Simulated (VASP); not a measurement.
# Rh (C2/m) in VASP: a series of runs

Rh is run at these levels: PBEsol; tasks: single point.

Program: VASP 6.6.1. These are calculated values, not measurements. Logs are shortened: lines on timing, memory, paths and dates and some standing lists are left out, and cuts for length are marked.

## Step 1: The cell of the first run

It takes space group C2/m (No. 12, monoclinic). Conventional cell: a = 4.730 Å, b = 2.731 Å, c = 4.428 Å, α = 90.00°, β = 90.00°, γ = 90.00°. Within 3.2 Å of Rh (site symmetry m) lie 12 Rh at 2.43 to 2.94 Å.

## Step 2: Single point, PBEsol (atom 1 (Rh) moved by (-0.300, -0.150) A along y and z)

INCAR reads:

```
PREC     = Accurate       # precision mode
ENCUT    = 520            # plane-wave cutoff, eV
EDIFF    = 1E-6           # SCF threshold, eV
ISMEAR   = 0              # smearing method
SIGMA    = 0.15           # smearing width, eV
LREAL    = F              # projectors in reciprocal space
LASPH    = T              # aspherical terms in the spheres
NELM     = 60             # most SCF steps
ALGO     = Fast           # electronic algorithm
ISIF     = 2              # what is computed and relaxed
LWAVE    = F              # write WAVECAR
LCHARG   = F              # write CHGCAR
GGA      = PS             # functional
NBANDS   = 22             # bands
```

KPOINTS reads:

```
regular mesh
0
Gamma
  18 18 12
```

POSCAR reads:

```
Rh
1.0
    2.7309790422      0.0000000000      0.0000000000
   -1.3654895211      2.3650972278      0.0000000000
    0.0000000000      0.0000000000      4.4284890000
Rh
2
Direct
    0.6032443269      0.2064886538      0.7161284018
    0.3333333333      0.6666666667      0.2500000000
```

Potentials or basis: VASP PAW PBE potentials, release 64 (Rh_pv).

Command:

```sh
$ cat potpaw_PBE.64/Rh_pv/POTCAR > POTCAR
$ mpirun -np 1 vasp_std > vasp.out
```

OUTCAR:

```text
PREC = Accurate
   ENCUT = 520
   EDIFF = 1E-6
   ISMEAR = 0
   LREAL = F
   LASPH = T
   NELM = 60
   ISIF = 2
   GGA = PS

 ion  position               nearest neighbor table
   1  0.603  0.206  0.716-   2 2.43   2 2.69   2 2.70   2 2.70   2 2.94   2 2.94
   2  0.333  0.667  0.250-   1 2.43   1 2.69   1 2.70   1 2.70   1 2.94   1 2.94

  LATTYP: Found a hexagonal cell.
 ALAT       =     2.7309790422
 C/A-ratio  =     1.6215756077

  Lattice vectors:

 A1 = (   2.7309790422,   0.0000000000,   0.0000000000)
 A2 = (  -1.3654895211,   2.3650972278,   0.0000000000)
 A3 = (   0.0000000000,   0.0000000000,   4.4284890000)

Analysis of symmetry for initial positions (statically):
=====================================================================
 Subroutine PRICEL returns:
 Original cell was already a primitive cell.

 Routine SETGRP: Setting up the symmetry group for a
 hexagonal supercell.

 Subroutine GETGRP returns: Found  4 space group operations
 (whereof  2 operations were pure point group operations)
 out of a pool of 24 trial point group operations.

The static configuration has the point symmetry C_1h.
 The point group associated with its full space group is C_2h.

Analysis of symmetry for dynamics (positions and initial velocities):
=====================================================================
 Subroutine PRICEL returns:
 Original cell was already a primitive cell.

 Routine SETGRP: Setting up the symmetry group for a
 hexagonal supercell.

 Subroutine GETGRP returns: Found  4 space group operations
 (whereof  2 operations were pure point group operations)
 out of a pool of 24 trial point group operations.

The dynamic configuration has the point symmetry C_1h.
 The point group associated with its full space group is C_2h.

 Subroutine INISYM returns: Found  4 space group operations
 (whereof  2 operations are pure point group operations),
 and found     1 'primitive' translations

----------------------------------------------------------------------------------------

                                     Primitive cell

  volume of cell :      28.6037

  direct lattice vectors                    reciprocal lattice vectors
     2.730979042  0.000000000  0.000000000     0.366169049  0.211407799  0.000000000
    -1.365489521  2.365097228  0.000000000     0.000000000  0.422815599  0.000000000
     0.000000000  0.000000000  4.428489000     0.000000000  0.000000000  0.225810655

  length of vectors
     2.730979042  2.730979042  4.428489000     0.422815599  0.422815599  0.225810655

  position of ions in fractional coordinates (direct lattice)
     0.603244327  0.206488654  0.716128402
     0.333333333  0.666666667  0.250000000

  ion indices of the primitive-cell ions
   primitive index   ion index
                 1           1
                 2           2

----------------------------------------------------------------------------------------

 KPOINTS: regular mesh

Automatic generation of k-mesh.
 Grid dimensions read from file:
 generate k-points for:   18   18   12

 Generating k-lattice:

  Cartesian coordinates                     Fractional coordinates (reciprocal lattice)
     0.020342725  0.011744878  0.000000000     0.055555556  0.000000000  0.000000000
     0.000000000  0.023489755  0.000000000     0.000000000  0.055555556  0.000000000
     0.000000000  0.000000000  0.018817555     0.000000000  0.000000000  0.083333333

  Length of vectors
     0.023489755  0.023489755  0.018817555

  Shift w.r.t. Gamma in fractional coordinates (k-lattice)
     0.000000000  0.000000000  0.000000000

 Subroutine IBZKPT returns following result:
 ===========================================

 Found   1037 irreducible k-points:

 Following reciprocal coordinates:
            Coordinates               Weight
  0.000000  0.000000  0.000000      1.000000
  0.055556  0.000000  0.000000      4.000000
  0.000000  0.055556  0.000000      2.000000
  0.111111  0.000000  0.000000      4.000000
  0.000000  0.111111  0.000000      2.000000
  0.166667  0.000000  0.000000      4.000000
[... 16 lines left out ...]
 -0.055556  0.166667  0.000000      4.000000
 -0.166667  0.111111  0.000000      4.000000
 [... further k-points ...]
   k-points           NKPTS =   1037   k-points in BZ     NKDIM =   1037   number of bands    NBANDS=     22
   number of dos      NEDOS =    301   number of ions     NIONS =      2
   total plane-waves  NPLWV =  14400
   dimension x,y,z NGX =    20 NGY =   20 NGZ =   36
   dimension x,y,z NGXF=    40 NGYF=   40 NGZF=   72
   ions per type =               2
   NGX,Y,Z   is equivalent  to a cutoff of  12.17, 12.17, 13.51 a.u.
   NGXF,Y,Z  is equivalent  to a cutoff of  24.35, 24.35, 27.03 a.u.
 SYSTEM =  unknown system
   PREC   = accura    normal or accurate (medium, high low for compatibility)
   ISTART =      0    job   : 0-new  1-cont  2-samecut
   ICHARG =      2    charge: 1-file 2-atom 10-const
   ISPIN  =      1    spin polarized calculation?
   LNONCOLLINEAR =      F non collinear calculations
   LSORBIT =      F    spin-orbit coupling
   LASPH  =      T    aspherical Exc in radial PAW
   ENCUT  =  520.0 eV  38.22 Ry    6.18 a.u.   5.08  5.08  8.23*2*pi/ulx,y,z
   NELM   =     60;   NELMIN=  2; NELMDL= -5     # of ELM steps
   EDIFF  = 0.1E-05   stopping-criterion for ELM
   LREAL  =      F    real-space projection
   EDIFFG = 0.1E-04   stopping-criterion for IOM
   NSW    =      0    number of steps for IOM
   IBRION =     -1    ionic relax: 0-MD 1-quasi-New 2-CG
   NFREE  =      0    steps in history (QN), initial steepest desc. (CG)
   ISIF   =      2    stress and relaxation
   ISYM   =      2    0-nonsym 1-usesym 2-fastsym
   POTIM  = 0.5000    time-step for ionic-motion
   TEBEG  =    0.0;   TEEND  =   0.0 temperature during run
   PSTRESS=    0.0 pullay stress
   NELECT =      30.0000    total number of electrons
   NUPDOWN=      -1.0000    fix difference up-down
   EMIN   =  10.00;   EMAX   =-10.00  energy-range for DOS
   EFERMI =   0.00;   METHOD = LEGACY
   ISMEAR =     0;   SIGMA  =   0.15  broadening in eV -4-tet -1-fermi 0-gaus
   EFERMI_NEDOS =   21; number of points for ismear=-14 and -15
   IALGO  =     68    algorithm
   IMIX   =      4    mixing-type and parameters
     AMIX     =   0.40;   BMIX     =  1.00
     AMIX_MAG =   1.60;   BMIX_MAG =  1.00
  volume/ion in A,a.u.               =      14.30        96.51
  Fermi-wavevector in a.u.,A,eV,Ry     =   1.663314  3.143208 37.642066  2.766614
  Thomas-Fermi vector in A             =   2.750053
   LORBIT       =      0    0 simple, 1 ext, 2 COOP (PROOUT), +10 PAW based schemes
   GGA     = PS    functional components
   LHFCALC =     F    Hartree Fock is set to
   AEXX    =    0.0000 exact exchange contribution
   IVDW    =     0    specifies the selected vdW correction
   LEPSILON=     F    determine dielectric tensor
   LRPA    =     F    only Hartree local field effects (RPA)
 non-spin polarized calculation
 RMM-DIIS sequential band-by-band and
 Gauss-broadening in eV      SIGMA  =   0.15
  energy-cutoff  :      520.00
  volume of cell :       28.60
 maximum number of plane-waves:       785
   NGX = 11   NGY = 11   NGZ = 17

 number of electron      30.0000002 magnetization

 Free energy of the ion-electron system (eV)
  ---------------------------------------------------
  ext. energy  EPLUGINS =         0.00000000
  ---------------------------------------------------
  free energy    TOTEN  =       -15.85739413 eV

  energy without entropy =      -15.81194850  energy(sigma->0) =      -15.83467131

 E-fermi :  11.1557     XC(G=0): -13.9421

 val. band max:       11.1546906982   @ k =   0.3333   0.2778   0.3333
 cond. band min:      11.1567318016   @ k =  -0.2222  -0.3889   0.0833
 fundamental gap:      0.0020411034
 Fermi energy:        11.1557489656

 k-point     1 :       0.0000    0.0000    0.0000
  band No.  band energies     occupation
      1     -35.9989      2.00000
      2     -35.3366      2.00000
      3     -35.2013      2.00000
      4     -35.1921      2.00000
      5     -35.1811      2.00000
      6     -35.1789      2.00000
[... 14 lines left out ...]
     21      29.1462      0.00000
     22      29.5027      0.00000

 k-point     2 :       0.0556    0.0000    0.0000
  band No.  band energies     occupation
      1     -35.9940      2.00000
      2     -35.3434      2.00000
      3     -35.2200      2.00000
      4     -35.1939      2.00000
      5     -35.1887      2.00000
      6     -35.1816      2.00000
[... 14 lines left out ...]
     21      29.1736      0.00000
     22      29.5896      0.00000

 k-point     3 :       0.0000    0.0556    0.0000
  band No.  band energies     occupation
      1     -35.9926      2.00000
      2     -35.3520      2.00000
      3     -35.2117      2.00000
      4     -35.1958      2.00000
      5     -35.1921      2.00000
      6     -35.1777      2.00000
[... 14 lines left out ...]
     21      29.3219      0.00000
     22      29.6126      0.00000

 k-point     4 :       0.1111    0.0000    0.0000
  band No.  band energies     occupation
      1     -35.9796      2.00000
      2     -35.3650      2.00000
      3     -35.2629      2.00000
      4     -35.2261      2.00000
      5     -35.1926      2.00000
      6     -35.1897      2.00000
[... 14 lines left out ...]
     21      29.0415      0.00000
     22      29.8097      0.00000

 k-point     5 :       0.0000    0.1111    0.0000
  band No.  band energies     occupation
      1     -35.9742      2.00000
      2     -35.3944      2.00000
      3     -35.2392      2.00000
      4     -35.2336      2.00000
      5     -35.1994      2.00000
      6     -35.1761      2.00000
[... 14 lines left out ...]
     21      29.7498      0.00000
     22      29.9118      0.00000

 k-point     6 :       0.1667    0.0000    0.0000
  band No.  band energies     occupation
      1     -35.9577      2.00000
      2     -35.4067      2.00000
      3     -35.3193      2.00000
      4     -35.2732      2.00000
      5     -35.2028      2.00000
      6     -35.2000      2.00000
[... 14 lines left out ...]
     21      28.8400      0.00000
     22      29.7793      0.00000

 k-point     7 :       0.0000    0.1667    0.0000
  band No.  band energies     occupation
      1     -35.9459      2.00000
      2     -35.4554      2.00000
      3     -35.3065      2.00000
      4     -35.2610      2.00000
      5     -35.2130      2.00000
      6     -35.1799      2.00000
[... 324 lines left out ...]
      6     -35.1837      2.00000
[... 14 lines left out ...]
     21      29.4117      0.00000
     22      29.7819      0.00000

 k-point    21 :      -0.1111    0.0556    0.0000
  band No.  band energies     occupation
      1     -35.9856      2.00000
      2     -35.3483      2.00000
      3     -35.2514      2.00000
      4     -35.2240      2.00000
      5     -35.1910      2.00000
      6     -35.1846      2.00000
[... 14 lines left out ...]
     21      28.9800      0.00000
     22      29.7436      0.00000

 k-point    22 :       0.1111    0.0556    0.0000
  band No.  band energies     occupation
      1     -35.9624      2.00000
      2     -35.4077      2.00000
      3     -35.3008      2.00000
      4     -35.2332      2.00000
      5     -35.2027      2.00000
      6     -35.1981      2.00000
[... 14 lines left out ...]
     21      28.6967      0.00000
     22      29.9314      0.00000

 k-point    23 :      -0.0556    0.1667    0.0000
  band No.  band energies     occupation
      1     -35.9583      2.00000
      2     -35.4258      2.00000
      3     -35.2902      2.00000
      4     -35.2398      2.00000
      5     -35.2059      2.00000
      6     -35.1856      2.00000
[... 14 lines left out ...]
     21      29.2622      0.00000
     22      29.9745      0.00000

 k-point    24 :      -0.1667    0.1111    0.0000
  band No.  band energies     occupation
      1     -35.9685      2.00000
      2     -35.3714      2.00000
      3     -35.2989      2.00000
      4     -35.2721      2.00000
      5     -35.1985      2.00000
      6     -35.1944      2.00000
[... 14 lines left out ...]
     21      28.5370      0.00000
     22      30.0031      0.00000

 [... further k-points ...]

------------------------ aborting loop because EDIFF is reached ----------------------------------------

  FORCE on cell =-STRESS in cart. coord.  units (eV):
  Direction    XX          YY          ZZ          XY          YZ          ZX
  --------------------------------------------------------------------------------------
  -------------------------------------------------------------------------------------
  Total       -2.3969300     -0.9905533     -0.4882507      0.0000000      1.2253281      0.0000000
  in kB     -134.2588734    -55.4837082    -27.3483094      0.0000000     68.6341179      0.0000000
  external PRESSURE =     -72.3636303 kB  Pullay stress =       0.0000000 kB

 VOLUME and BASIS-vectors are now :
 -----------------------------------------------------------------------------
  energy-cutoff  :      520.00
  volume of cell :       28.60
      direct lattice vectors                 reciprocal lattice vectors
     2.730979042  0.000000000  0.000000000     0.366169049  0.211407799  0.000000000
    -1.365489521  2.365097228  0.000000000     0.000000000  0.422815599  0.000000000
     0.000000000  0.000000000  4.428489000     0.000000000  0.000000000  0.225810655

 POSITION                                       TOTAL-FORCE (eV/Angst)
 -----------------------------------------------------------------------------------
      1.36549      0.48837      3.17137         0.000000      1.255445      1.613176
     -0.00000      1.57673      1.10712         0.000000     -1.255445     -1.613176
 -----------------------------------------------------------------------------------
    total drift:                               -0.000001     -0.000037     -0.000023

  FREE ENERGIE OF THE ION-ELECTRON SYSTEM (eV)
  ---------------------------------------------------
  free  energy   TOTEN  =       -15.8573941299 eV

  energy  without entropy=      -15.8119484973  energy(sigma->0) =      -15.83467131
```

Run time: 3.5 min. Hardware: 1 thread of Intel Xeon 6975P-C (Granite Rapids), shared host; peak memory 0.55 GiB.

Results:

```yaml
Free_energy: -15.8574 eV
Pressure: -7.2 GPa
Largest_force: 2.044 eV/Å
Band_gap_on_the_k_mesh: zero (bands 15 and 16 overlap by 2.24 eV)
```

Forces in eV/Å, atoms in the order of the input:
```
Rh   0.000  1.255  1.613
Rh   0.000 -1.255 -1.613
```

Levels at points of the mesh, in eV from the Fermi level:
```
           k point  band 12  band 13  band 14  band 15  band 16  band 17  band 18  band 19
(0.00, 0.00, 0.00)    -2.68    -2.34    -1.95    -0.98    -0.58     0.60     0.76     7.99
(0.50, 0.00, 0.00)    -2.03    -1.67     0.27     0.53     0.60     2.45     5.33     8.76
(0.00, 0.50, 0.00)    -2.77    -2.07     0.25     0.50     0.85     3.76     4.00    10.86
(0.00, 0.00, 0.50)    -3.10    -2.86    -2.45    -0.98    -0.29    -0.21    -0.18    13.32
(0.50, 0.00, 0.50)    -1.30    -0.56    -0.32     0.57     0.62     2.72     3.45     7.97
(0.00, 0.50, 0.50)    -1.06     0.40     0.45     0.68     0.69     1.61     1.92     9.26
```

Caveat: the cell differs from its parent crystal (atom 1 (Rh) moved by (-0.300, -0.150) A along y and z); the stress differs along the axes, from -13 to -3 GPa; the PAW data sets were made with another functional, which shifts forces and pressure a little.

## Step 3: Single point, PBEsol (atom 1 (Rh) moved by (-0.150, -0.300) A along y and z)

INCAR reads:

```
PREC = Accurate ; ENCUT = 520
EDIFF = 1E-7 ; ISMEAR = 0
SIGMA = 0.15 ; LREAL = F
LASPH = T ; NELM = 100
ALGO = Fast ; ISIF = 2
LWAVE = F ; LCHARG = T
GGA = PS ; LELF = T
LVHAR = T ; NBANDS = 22
```

KPOINTS is that of step 2.

POSCAR: that of step 2 with these lines changed.

```diff
@@ -8,3 +8,3 @@
 Direct
-    0.6032443269      0.2064886538      0.7161284018
+    0.6349554968      0.2699109936      0.6822568036
     0.3333333333      0.6666666667      0.2500000000
```

Potentials or basis: VASP PAW PBE potentials, release 64 (Rh_pv).

Command:

```sh
$ cat potpaw_PBE.64/Rh_pv/POTCAR > POTCAR
$ mpirun -np 1 vasp_std > vasp.out
```

It took 4.6 min on 1 thread of Intel Xeon 6975P-C (Granite Rapids), shared host; peak memory 0.55 GiB.

It converged, with:

```
Free energy            : -15.6778 eV
Pressure               : -0.2 GPa
Largest force          : 3.146 eV/Å
Band gap on the k mesh : zero (bands 15 and 16 overlap by 1.96 eV)
```

Forces in eV/Å, atoms in the order of the input:
```
Rh   0.000  0.860  3.026
Rh   0.000 -0.860 -3.026
```

Stress tensor (GPa, compression positive):
```
-6.83  0.00  0.00
 0.00  0.67  7.72
 0.00  7.72  5.50
```

Levels at points of the mesh, in eV from the Fermi level:
```tsv
k point	band 13	band 14	band 15	band 16	band 17	band 18
(0.00, 0.00, 0.00)	-2.70	-1.74	-1.24	-0.12	0.57	0.99
(0.50, 0.00, 0.00)	-1.90	0.30	0.33	0.80	2.57	5.14
(0.00, 0.50, 0.00)	-2.10	0.08	0.45	0.82	3.29	4.41
(0.00, 0.00, 0.50)	-3.27	-2.14	-1.12	-0.57	0.00	0.13
(0.50, 0.00, 0.50)	-0.71	-0.37	0.36	0.62	2.10	3.47
(0.00, 0.50, 0.50)	-0.26	0.17	0.20	0.69	1.62	2.60
```

Caveat: the cell differs from its parent crystal (atom 1 (Rh) moved by (-0.150, -0.300) A along y and z); the stress differs along the axes, from -7 to 5 GPa; the PAW data sets were made with another functional, which shifts forces and pressure a little.
